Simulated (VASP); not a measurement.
# Bi2PdPt4 (I4cm) in VASP: single point with PBE

Aim: the single point of Bi2PdPt4 with PBE.

Program: VASP 6.6.1. These are calculated values, not measurements. Logs are shortened: lines on timing, memory, paths and dates and some standing lists are left out, and cuts for length are marked.

## Step 1: The cell of the first run

The typed cell holds 14 atoms: a = 4.818 Å, b = 7.545 Å, c = 7.545 Å, α = 95.85°, β = 108.62°, γ = 71.38°.

## Step 2: Single point, PBE

Contents of INCAR:

```
  PREC = Accurate
  ENCUT = 520
  EDIFF = 1E-7
  ISMEAR = 1
  SIGMA = 0.0109
  LREAL = F
  LASPH = T
  NELM = 80
  ALGO = Normal
  ISIF = 2
  LWAVE = F
  LCHARG = T
  GGA = PE
  LELF = T
  LVHAR = T
  NBANDS = 93
```

Contents of KPOINTS:

```
regular mesh
0
Gamma
  4 4 4
```

Contents of POSCAR:

```
Bi2PdPt4
1.0
    0.0000000000      0.0000000000      4.8180346407
    5.0558506119     -5.0558506119      2.4090173203
    5.0558506119      5.0558506119     -2.4090173203
Bi Pd Pt
4 2 8
Direct
    0.4451624044      0.7583525670      0.5000000000
    0.2035149714      0.5000000000      0.7583525670
    0.7035149714      0.2416474330      0.5000000000
    0.9451624044      0.5000000000      0.2416474330
    0.3243353143      0.0000000000      0.0000000000
    0.8243353143      0.0000000000      0.0000000000
    0.1755967210      0.1116353897      0.3143851767
    0.2872321107      0.6856148233      0.1116353897
   -0.0271530661      0.8883646103      0.6856148233
    0.8612115442      0.3143851767      0.8883646103
    0.6755967210      0.6856148233      0.8883646103
    0.7872321107      0.8883646103      0.3143851767
    0.4728469339      0.3143851767      0.1116353897
    0.3612115442      0.1116353897      0.6856148233
```

Potentials or basis: VASP PAW PBE potentials, release 64 (Bi_d, Pd, Pt).

Run with:

```sh
> cat potpaw_PBE.64/Bi_d/POTCAR potpaw_PBE.64/Pd/POTCAR potpaw_PBE.64/Pt/POTCAR > POTCAR
> mpirun -np 1 vasp_std > vasp.out
```

OUTCAR:

```text
PREC = Accurate
   ENCUT = 520
   EDIFF = 1E-7
   ISMEAR = 1
   LREAL = F
   LASPH = T
   NELM = 80
   ISIF = 2
   GGA = PE

 ion  position               nearest neighbor table
   1  0.445  0.758  0.500-  11 2.83   8 2.83   7 2.85  14 2.85   9 2.90  12 2.90  12 2.90   9 2.90
                             2 3.55   4 3.55   4 3.55   2 3.55   3 3.69
   2  0.204  0.500  0.758-  14 2.83   9 2.83   8 2.85  13 2.85  10 2.90  11 2.90  11 2.90  10 2.90
                             1 3.55   3 3.55   3 3.55   1 3.55   4 3.69
   3  0.704  0.242  0.500-  10 2.83  13 2.83  12 2.85   9 2.85  14 2.90   7 2.90   7 2.90  14 2.90
                             4 3.55   2 3.55   2 3.55   4 3.55   1 3.69
   4  0.945  0.500  0.242-   7 2.83  12 2.83  11 2.85  10 2.85  13 2.90   8 2.90   8 2.90  13 2.90
                             3 3.55   1 3.55   1 3.55   3 3.55   2 3.69
   5  0.324  0.000  0.000-   6 2.41   6 2.41  14 2.67  13 2.67  11 2.67  12 2.67   8 2.67   7 2.67
                             9 2.67  10 2.67
   6  0.824  0.000  0.000-   5 2.41   5 2.41  10 2.67   9 2.67   7 2.67   8 2.67  12 2.67  11 2.67
                            13 2.67  14 2.67
   7  0.176  0.112  0.314-  14 2.65   6 2.67   5 2.67   4 2.83   1 2.85  12 2.89  12 2.89   3 2.90
                             3 2.90  13 3.16  13 3.16   8 3.37  10 3.37
   8  0.287  0.686  0.112-  13 2.65   6 2.67   5 2.67   1 2.83   2 2.85  11 2.89  11 2.89   4 2.90
                             4 2.90  12 3.16  12 3.16   9 3.37   7 3.37
   9  0.973  0.888  0.686-  12 2.65   6 2.67   5 2.67   2 2.83   3 2.85  14 2.89  14 2.89   1 2.90
                             1 2.90  11 3.16  11 3.16  10 3.37   8 3.37
  10  0.861  0.314  0.888-  11 2.65   6 2.67   5 2.67   3 2.83   4 2.85  13 2.89  13 2.89   2 2.90
                             2 2.90  14 3.16  14 3.16   9 3.37   7 3.37
  11  0.676  0.686  0.888-  10 2.65   5 2.67   6 2.67   1 2.83   4 2.85   8 2.89   8 2.89   2 2.90
                             2 2.90   9 3.16   9 3.16  14 3.37  12 3.37
  12  0.787  0.888  0.314-   9 2.65   5 2.67   6 2.67   4 2.83   3 2.85   7 2.89   7 2.89   1 2.90
                             1 2.90   8 3.16   8 3.16  11 3.37  13 3.37
  13  0.473  0.314  0.112-   8 2.65   5 2.67   6 2.67   3 2.83   2 2.85  10 2.89  10 2.89   4 2.90
                             4 2.90   7 3.16   7 3.16  12 3.37  14 3.37
  14  0.361  0.112  0.686-   7 2.65   5 2.67   6 2.67   2 2.83   1 2.85   9 2.89   9 2.89   3 2.90
                             3 2.90  10 3.16  10 3.16  11 3.37  13 3.37

  LATTYP: Found a body centered tetragonal cell.
 ALAT       =    10.1117012238
 C/A-ratio  =     0.4764811117

  Lattice vectors:

 A1 = (   5.0558506119,  -5.0558506119,  -2.4090173204)
 A2 = (  -5.0558506119,   5.0558506119,  -2.4090173203)
 A3 = (   5.0558506119,   5.0558506119,   2.4090173204)

Analysis of symmetry for initial positions (statically):
=====================================================================
 Subroutine PRICEL returns:
 Original cell was already a primitive cell.

 Routine SETGRP: Setting up the symmetry group for a
 body centered tetragonal supercell.

 Subroutine GETGRP returns: Found  8 space group operations
 (whereof  4 operations were pure point group operations)
 out of a pool of 16 trial point group operations.

The static configuration has the point symmetry     .
 The point group associated with its full space group is C_4v.

Analysis of symmetry for dynamics (positions and initial velocities):
=====================================================================
 Subroutine PRICEL returns:
 Original cell was already a primitive cell.

 Routine SETGRP: Setting up the symmetry group for a
 body centered tetragonal supercell.

 Subroutine GETGRP returns: Found  8 space group operations
 (whereof  4 operations were pure point group operations)
 out of a pool of 16 trial point group operations.

The dynamic configuration has the point symmetry C_4v.
 The point group associated with its full space group is C_4v.

 Subroutine INISYM returns: Found  8 space group operations
 (whereof  4 operations are pure point group operations),
 and found     1 'primitive' translations

----------------------------------------------------------------------------------------

                                     Primitive cell

  volume of cell :     246.3136

  direct lattice vectors                    reciprocal lattice vectors
     0.000000000  0.000000000  4.818034641     0.000000000  0.098895327  0.207553510
     5.055850612 -5.055850612  2.409017320     0.098895327 -0.098895327  0.000000000
     5.055850612  5.055850612 -2.409017320     0.098895327  0.098895327  0.000000000
[... 64 lines left out ...]
            Coordinates               Weight
  0.000000  0.000000  0.000000      1.000000
  0.250000 -0.000000  0.000000      8.000000
  0.500000 -0.000000  0.000000      4.000000
  0.000000  0.250000  0.000000      4.000000
  0.500000  0.250000  0.000000      8.000000
 -0.250000  0.250000  0.000000     16.000000
  0.000000  0.500000  0.000000      2.000000
  0.000000  0.250000  0.250000      4.000000
  0.500000  0.250000  0.250000      2.000000
  0.000000  0.500000  0.250000      4.000000
  0.250000  0.500000  0.250000      8.000000
  0.500000 -0.250000  0.250000      2.000000
  0.000000  0.500000  0.500000      1.000000
   k-points           NKPTS =     13   k-points in BZ     NKDIM =     13   number of bands    NBANDS=     93
   number of dos      NEDOS =    301   number of ions     NIONS =     14
   total plane-waves  NPLWV = 112896
   dimension x,y,z NGX =    36 NGY =   56 NGZ =   56
   dimension x,y,z NGXF=    72 NGYF=  112 NGZF=  112
   ions per type =               4   2   8
   NGX,Y,Z   is equivalent  to a cutoff of  12.42, 12.34, 12.34 a.u.
   NGXF,Y,Z  is equivalent  to a cutoff of  24.84, 24.68, 24.68 a.u.
 SYSTEM =  unknown system
   PREC   = accura    normal or accurate (medium, high low for compatibility)
   ISTART =      0    job   : 0-new  1-cont  2-samecut
   ICHARG =      2    charge: 1-file 2-atom 10-const
   ISPIN  =      1    spin polarized calculation?
   LNONCOLLINEAR =      F non collinear calculations
   LSORBIT =      F    spin-orbit coupling
   LASPH  =      T    aspherical Exc in radial PAW
   ENCUT  =  520.0 eV  38.22 Ry    6.18 a.u.   8.96 14.03 14.03*2*pi/ulx,y,z
   NELM   =     80;   NELMIN=  2; NELMDL= -5     # of ELM steps
   EDIFF  = 0.1E-06   stopping-criterion for ELM
   LREAL  =      F    real-space projection
   EDIFFG = 0.1E-05   stopping-criterion for IOM
   NSW    =      0    number of steps for IOM
   IBRION =     -1    ionic relax: 0-MD 1-quasi-New 2-CG
   NFREE  =      0    steps in history (QN), initial steepest desc. (CG)
   ISIF   =      2    stress and relaxation
   ISYM   =      2    0-nonsym 1-usesym 2-fastsym
   POTIM  = 0.5000    time-step for ionic-motion
   TEBEG  =    0.0;   TEEND  =   0.0 temperature during run
   PSTRESS=    0.0 pullay stress
   NELECT =     160.0000    total number of electrons
   NUPDOWN=      -1.0000    fix difference up-down
   EMIN   =  10.00;   EMAX   =-10.00  energy-range for DOS
   EFERMI =   0.00;   METHOD = LEGACY
   ISMEAR =     1;   SIGMA  =   0.01  broadening in eV -4-tet -1-fermi 0-gaus
   EFERMI_NEDOS =   21; number of points for ismear=-14 and -15
   IALGO  =     38    algorithm
   IMIX   =      4    mixing-type and parameters
     AMIX     =   0.40;   BMIX     =  1.00
     AMIX_MAG =   1.60;   BMIX_MAG =  1.00
  volume/ion in A,a.u.               =      17.59       118.73
  Fermi-wavevector in a.u.,A,eV,Ry     =   1.417812  2.679276 27.350314  2.010191
  Thomas-Fermi vector in A             =   2.539003
   LORBIT       =      0    0 simple, 1 ext, 2 COOP (PROOUT), +10 PAW based schemes
   GGA     = PE    functional components
   LHFCALC =     F    Hartree Fock is set to
   AEXX    =    0.0000 exact exchange contribution
   IVDW    =     0    specifies the selected vdW correction
   LEPSILON=     F    determine dielectric tensor
   LRPA    =     F    only Hartree local field effects (RPA)
 non-spin polarized calculation
 Methfessel and Paxton  Order N= 1 SIGMA  =   0.01
  energy-cutoff  :      520.00
  volume of cell :      246.31
 maximum number of plane-waves:      6648
   NGX = 17   NGY = 29   NGZ = 29

 number of electron     160.0000004 magnetization

 Free energy of the ion-electron system (eV)
  ---------------------------------------------------
  ext. energy  EPLUGINS =         0.00000000
  ---------------------------------------------------
  free energy    TOTEN  =       -72.63929420 eV

  energy without entropy =      -72.63896856  energy(sigma->0) =      -72.63918565

 E-fermi :  10.9871     XC(G=0): -12.6546

 val. band max:       10.9798576948   @ k =   0.2500  -0.0000   0.0000
 cond. band min:      10.9878023509   @ k =   0.2500  -0.0000   0.0000
 fundamental gap:      0.0079446561
 Fermi energy:        10.9871273435

 k-point     1 :       0.0000    0.0000    0.0000
  band No.  band energies     occupation
      1     -12.0396      2.00000
      2     -12.0338      2.00000
      3     -12.0325      2.00000
      4     -12.0252      2.00000
      5     -12.0252      2.00000
      6     -12.0242      2.00000
[... 1224 lines left out ...]
     91      13.9232      0.00000
     92      14.6161      0.00000
 [bands above 92 left out]

------------------------ aborting loop because EDIFF is reached ----------------------------------------

  FORCE on cell =-STRESS in cart. coord.  units (eV):
  Direction    XX          YY          ZZ          XY          YZ          ZX
  --------------------------------------------------------------------------------------
  -------------------------------------------------------------------------------------
  Total       30.4838833     30.4838833     30.3265781      0.0000000      0.0000000      0.0000000
  in kB      198.2862011    198.2862011    197.2629901      0.0000000      0.0000000      0.0000000
  external PRESSURE =     197.9451307 kB  Pullay stress =       0.0000000 kB

 VOLUME and BASIS-vectors are now :
 -----------------------------------------------------------------------------
  energy-cutoff  :      520.00
  volume of cell :      246.31
      direct lattice vectors                 reciprocal lattice vectors
     0.000000000  0.000000000  4.818034641     0.000000000  0.098895327  0.207553510
     5.055850612 -5.055850612  2.409017320     0.098895327 -0.098895327  0.000000000
     5.055850612  5.055850612 -2.409017320     0.098895327  0.098895327  0.000000000

 POSITION                                       TOTAL-FORCE (eV/Angst)
 -----------------------------------------------------------------------------------
      6.36204     -1.30619      2.76718        -0.007135      0.007135     -0.002438
      6.36204      1.30619      0.35817        -0.007135     -0.007135     -0.002438
      3.74966      1.30619      2.76718         0.007135     -0.007135     -0.002438
      3.74966     -1.30619      5.17620         0.007135      0.007135     -0.002438
      0.00000      0.00000      1.56266        -0.000000      0.000000     -0.002027
      0.00000      0.00000      3.97168        -0.000000      0.000000     -0.002027
      2.15390      1.02507      0.35760        -0.012365     -0.003167      0.001726
      4.03078     -2.90195      2.76662         0.003167     -0.012365      0.001726
      7.95780     -1.02507      5.17564         0.012365      0.003167      0.001726
      6.08092      2.90195      2.76662        -0.003167      0.012365      0.001726
      7.95780      1.02507      2.76662         0.012365     -0.003167      0.001726
      6.08092     -2.90195      5.17564        -0.003167     -0.012365      0.001726
      2.15390     -1.02507      2.76662        -0.012365      0.003167      0.001726
      4.03078      2.90195      0.35760         0.003167      0.012365      0.001726
 -----------------------------------------------------------------------------------
    total drift:                                0.000000     -0.000038     -0.000539

  FREE ENERGIE OF THE ION-ELECTRON SYSTEM (eV)
  ---------------------------------------------------
  free  energy   TOTEN  =       -72.6392941978 eV

  energy  without entropy=      -72.6389685649  energy(sigma->0) =      -72.63918565
```

It took 9.5 min on 1 thread of Intel Xeon (Emerald Rapids), shared host; peak memory 0.47 GiB.

Results:

| Item | Value |
| --- | --- |
| Free energy | -72.6393 eV |
| Pressure | 19.8 GPa |
| Largest force | 0.013 eV/Å |
| Band gap on the k mesh | zero (bands 80 and 81 overlap by 0.79 eV) |

Forces on the atoms (eV/Å):
```
Bi  -0.007  0.007 -0.002
Bi  -0.007 -0.007 -0.002
Bi   0.007 -0.007 -0.002
Bi   0.007  0.007 -0.002
Pd   0.000  0.000 -0.002
Pd   0.000  0.000 -0.002
Pt  -0.012 -0.003  0.002
Pt   0.003 -0.012  0.002
Pt   0.012  0.003  0.002
Pt  -0.003  0.012  0.002
Pt   0.012 -0.003  0.002
Pt  -0.003 -0.012  0.002
Pt  -0.012  0.003  0.002
Pt   0.003  0.012  0.002
```

Stress tensor (GPa, compression positive):
```
19.83  0.00  0.00
 0.00 19.83  0.00
 0.00  0.00 19.73
```

Levels at points of the mesh, in eV from the Fermi level:
```
           k point  band 76  band 77  band 78  band 79  band 80  band 81  band 82  band 83  band 84  band 85
(0.00, 0.00, 0.00)    -0.37    -0.37    -0.27     0.45     0.67     0.67     0.69     0.95     0.95     1.25
(0.50, 0.00, 0.00)    -0.84    -0.58    -0.58    -0.33    -0.33    -0.01    -0.01     0.82     0.82     1.75
(0.00, 0.50, 0.00)    -0.33    -0.26    -0.18    -0.04     0.14     0.14     0.69     0.92     1.33     2.37
(0.00, 0.50, 0.50)    -0.46    -0.19     0.12     0.31     0.31     0.72     0.92     1.14     1.94     1.94
```

Caveat: the k points lie up to 0.36 Å⁻¹ apart, too coarse for converged energies and pressures of a metal; spin-orbit coupling is left out, which moves the levels of the heavy elements.
